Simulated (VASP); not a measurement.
Input of a VASP 6.6.1 run:

INCAR

```
ALGO     = Normal         # electronic algorithm
EDIFF    = 1E-6           # SCF threshold, eV
ENCUT    = 500            # plane-wave cutoff, eV
GGA      = PE             # functional
GGA_COMPAT= F            
ISIF     = 2              # what is computed and relaxed
ISMEAR   = 0              # smearing method
LASPH    = T              # aspherical terms in the spheres
LCHARG   = T              # write CHGCAR
LELF     = T              # ELF
LREAL    = F              # projectors in reciprocal space
LVHAR    = T            
LWAVE    = F              # write WAVECAR
NBANDS   = 22             # bands
NELM     = 120            # most SCF steps
PREC     = Accurate       # precision mode
SIGMA    = 0.2            # smearing width, eV
```

The input KPOINTS:

```
k-points
0
Gamma
  4 4 3
```

The input POSCAR:

```
Si6B
1.0
    5.1363457041      0.0000000000      0.0000000000
    0.0000000000      5.1363457041      0.0000000000
    0.0000000000      0.0000000000      4.6788501988
Si B
6 1
Direct
    0.1551609519      0.3331045060      0.2999812043
    0.8448390481      0.6668954940      0.2999812043
    0.3331045060      0.8448390481      0.7000187957
    0.6668954940      0.1551609519      0.7000187957
    0.5000000000      0.5000000000      0.0000000000
    0.0000000000      0.0000000000      0.0000000000
    0.0000000000      0.0000000000      0.5000000000
```

Potentials or basis: VASP PAW PBE potentials, release 64 (Si, B).

Run with:

```console
$ cat potpaw_PBE.64/Si/POTCAR potpaw_PBE.64/B/POTCAR > POTCAR
$ mpirun -np 1 vasp_std > vasp.out
```

(1) Estimate the pressure.

(2) Predict the largest force.

(3) Predict the band gap on the k mesh.

Results:

(1) -0.3 GPa.

(2) 0.060 eV/Å.

(3) zero (an odd number of electrons rules out a gap without spin polarisation).

Caveat: the k points lie up to 0.45 Å⁻¹ apart, too coarse for converged energies and pressures of a metal; an odd number of electrons without spin polarisation forces a metal; a magnetic or distorted state may lie lower.

Time and hardware: the PBE single point behind this (7 atoms in its input) took 38 s on one MPI rank of Intel Xeon 8481C. The host was shared with other jobs, which can slow a run.
